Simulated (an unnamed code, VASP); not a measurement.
**One calculation of Ga2O3, two programs**

```
Ga O
1.0
     2.49226    1.43891    4.48064
    -2.49226    1.43891    4.48064
     0.00000   -2.87782    4.48064
Ga O
4 6
Cartesian
  0.0000 0.0000 4.7776
  0.0000 0.0000 1.9433
  0.0000 0.0000 8.6643
  0.0000 0.0000 11.4986
  -0.9788 1.4389 7.8411
  -0.7567 -1.5671 7.8411
  1.7355 0.1282 7.8411
  0.9788 -1.4389 5.6008
  0.7567 1.5671 5.6008
  -1.7355 -0.1282 5.6008
```

Alike in both runs: task single point; functional PBE; k mesh 6 × 6 × 6; occupations fermi-dirac, width 0.02 eV; no spin polarisation.

|  | VASP | unnamed code |
| --- | --- | --- |
| version | VASP 6.6.1 | unnamed code |
| potentials or method | VASP PAW PBE potentials, release 64 (Ga_d, O_h) | plane waves, PAW |
| plane-wave cutoff (eV) | 1340 | 420 |
| valence electrons in the cell | 88 | 88 |

The unnamed code gave:

```
gap on the k mesh at the Fermi level (eV)                     : 2.85
pressure (GPa)                                                : 9.4
traceless stress, the component that is largest in VASP (GPa) : -0.78
rms of the force components (eV/Å)                            : 0.021
```

Q: Estimate VASP's values.

A: gap on the k mesh at the Fermi level (eV): 2.85; pressure (GPa): 10.2; traceless stress, the component that is largest in VASP (GPa): -0.80; rms of the force components (eV/Å): 0.029.

Atom by atom the forces differ by 0.010 eV/Å (rms over components). The functional is the same, so the differences come from potentials, cutoffs and numerics.

Time and hardware:

|  | VASP | unnamed code |
| --- | --- | --- |
| wall time | not given | 4 s |
| run on | 1 core | 4 threads |
| processor | Intel Xeon 6975P-C (Granite Rapids) | Arm Neoverse V2 |
| launch command | `mpirun -np 1 vasp_std > vasp.out` | `dft run input.yaml --threads 4 --pin off --max-ram 9216MiB --backend cpu --events-out ev --progress --plain --runs-dir out` |

Each run was timed once on a host shared with other jobs, which can slow it. A run may also have computed things that aren't shown. The unnamed code was a development build.
